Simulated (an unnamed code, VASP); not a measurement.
**Two plane-wave programs on C**

Contents of INCAR:

```
PREC     = Accurate       # precision mode
ENCUT    = 1300           # plane-wave cutoff, eV
EDIFF    = 1E-7           # SCF threshold, eV
ISMEAR   = 0              # smearing method
SIGMA    = 0.1            # smearing width, eV
LREAL    = F              # projectors in reciprocal space
LASPH    = T              # aspherical terms in the spheres
NELM     = 120            # most SCF steps
ALGO     = Normal         # electronic algorithm
ISIF     = 3              # what is computed and relaxed
LWAVE    = F              # write WAVECAR
LCHARG   = F              # write CHGCAR
GGA      = PS             # functional
IBRION   = 2              # ionic algorithm
NSW      = 90             # ionic steps
EDIFFG   = -0.04          # ionic threshold
GGA_COMPAT= F            
NELMIN   = 4
```

The input KPOINTS:

```
regular mesh
0
Gamma
  6 6 4
```

Contents of POSCAR:

```
C
1.0
    1.8919426155     -3.2064918765      0.0000000000
    1.8919426155      3.2064918765      0.0000000000
    0.0000000000      0.0000000000      3.7889184435
C
4
Direct
    0.1525000000      0.8475000000      0.0785000000
    0.6525000000      0.3475000000      0.4215000000
    0.8475000000      0.1525000000      0.9215000000
    0.3475000000      0.6525000000      0.5785000000
```

Input for the unnamed code:

```yaml
crystal:
  lattice:
    - [1.8919426155, -3.2064918765, 0.0]
    - [1.8919426155, 3.2064918765, 0.0]
    - [0.0, 0.0, 3.7889184435]
  atoms:
    - { symbol: C, position: [0.1525, 0.8475, 0.0785] }
    - { symbol: C, position: [0.6525, 0.3475, 0.4215] }
    - { symbol: C, position: [0.8475, 0.1525, 0.9215] }
    - { symbol: C, position: [0.3475, 0.6525, 0.5785] }
basis:
  ecutwfc: 420
kpoints:
  mp_grid: { grid: [6, 6, 4] }
hamiltonian:
  xc: pbesol
scf:
  occupations: { method: gaussian, width: 0.1 }
  lower_state_search: "off"
output:
  forces: true
  stress: true
  eigenvalues: true
relax:
  adjacent_minimum: "off"
  f_tol: 0.04
  max_steps: 70
  cell: { stress_tol: 0.4 }
```

Alike in both runs: task relaxation of cell and atoms; functional PBEsol; k mesh 6 × 6 × 4; occupations gaussian, width 0.1 eV; no spin polarisation.

|  | VASP | unnamed code |
| --- | --- | --- |
| version | VASP 6.6.1 | unnamed code |
| potentials or method | VASP PAW PBE potentials, release 64 (C_h) | scalar-relativistic, plane waves, PAW |
| plane-wave cutoff (eV) | 1300 | 420 |
| valence electrons in the cell | 16 | 16 |

```csv
,VASP,unnamed code,unnamed code less VASP
"gap on the k mesh at the Fermi level, each at its own relaxed structure (eV)",0.42,0.19,-0.222
relaxed volume (Å³/atom),8.02,9.04,+1.024
relaxed length of the cell vector where the two differ most in proportion (Å),2.456,4.261,+1.8050
```

VASP's potentials were made for PBE, not for PBEsol. One of these differences is far larger than is usual between the two programs; its cause wasn't traced.

Noted on VASP's run: the volume moved by over 15 %.
